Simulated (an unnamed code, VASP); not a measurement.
**Ta2Sn: VASP beside the unnamed code**

File INCAR:

```
SYSTEM = Ta2Sn
PREC = Accurate
ENCUT = 600
EDIFF = 1E-6
ISMEAR = 0
SIGMA = 0.1
LREAL = .FALSE.
LASPH = .TRUE.
NELM = 60
ALGO = Fast
ISIF = 3
LWAVE = .FALSE.
LCHARG = .FALSE.
GGA = PE
IBRION = 2
NSW = 90
EDIFFG = -0.04
```

Contents of KPOINTS:

```
Automatic mesh
0
G
  6 6 6
  0 0 0
```

Contents of POSCAR:

```
Ta2Sn
1.0
    4.6348235700      0.0000000000      0.0000000000
   -2.3174117800      4.0138749500      0.0000000000
    0.0000000000      0.0000000000      3.2415272900
Ta Sn
2 1
Direct
    0.3333333300      0.6666666700      0.4199999900
    0.6666666700      0.3333333300      0.5800000100
    0.0000000000      0.0000000000      0.0000000000
```

Input for the unnamed code:

```yaml
crystal:
  lattice:
    - [4.63482357, 0.0, 0.0]
    - [-2.31741178, 4.01387495, 0.0]
    - [0.0, 0.0, 3.24152729]
  atoms:
    - { symbol: Ta, position: [0.33333333, 0.66666667, 0.41999999] }
    - { symbol: Ta, position: [0.66666667, 0.33333333, 0.58000001] }
    - { symbol: Sn, position: [0.0, 0.0, 0.0] }
basis:
  ecutwfc: 420
kpoints:
  mp_grid: { grid: [6, 6, 6] }
hamiltonian:
  xc: pbe
scf:
  occupations: { method: gaussian, width: 0.1 }
  lower_state_search: "off"
output:
  forces: true
  stress: true
  eigenvalues: true
relax:
  adjacent_minimum: "off"
  f_tol: 0.04
  max_steps: 70
  cell: { stress_tol: 0.4 }
```

Change from the starting cell: species swapped into the TmCd2 type (P-3m1, No. 164).

Alike in both runs: task relaxation of cell and atoms; functional PBE; k mesh 6 × 6 × 6; occupations gaussian, width 0.1 eV; no spin polarisation.

|  | VASP | unnamed code |
| --- | --- | --- |
| version | VASP 6.6.1 | unnamed code |
| potentials or method | VASP PAW PBE potentials, release 64 (Ta_pv, Sn_d) | scalar-relativistic, plane waves, PAW |
| plane-wave cutoff (eV) | 600 | 420 |
| valence electrons in the cell | 36 | 40 |

VASP gave:

| Quantity | Value |
| --- | --- |
| gap on the k mesh at the Fermi level, each at its own relaxed structure (eV) | none |
| relaxed volume (Å³/atom) | 19.38 |
| relaxed length of the cell vector where the two differ most in proportion (Å) | 2.930 |

**Question.** What did the unnamed code give for the same quantities?

**Answer.** gap on the k mesh at the Fermi level, each at its own relaxed structure (eV): none; relaxed volume (Å³/atom): 19.39; relaxed length of the cell vector where the two differ most in proportion (Å): 2.926.

A gap of «none» marks a metal or a gap that the smearing closes. VASP's potentials hold 36 valence electrons a cell and the unnamed code's 40, so a difference there can come from the potentials and not from the codes.

Spin-orbit coupling is off throughout.

Run times:

|  | VASP | unnamed code |
| --- | --- | --- |
| wall time | not given | 32 s |
| run on | 1 core | 1 thread |
| processor | Intel Xeon 6975P-C (Granite Rapids) | Intel Xeon at 2.5 GHz (Skylake/Cascade Lake) |
| launch command | `mpirun -np 1 vasp_std > vasp.out` | `dft run input.yaml --threads 1 --pin off --max-ram 2560MiB --backend cpu --events-out ev --progress --plain --runs-dir out` |

Each run was timed once on a shared host, so it is rough. The unnamed code's time covers its whole relaxation, of 6 steps. The unnamed code was a development build. These times show the scale of the cost.
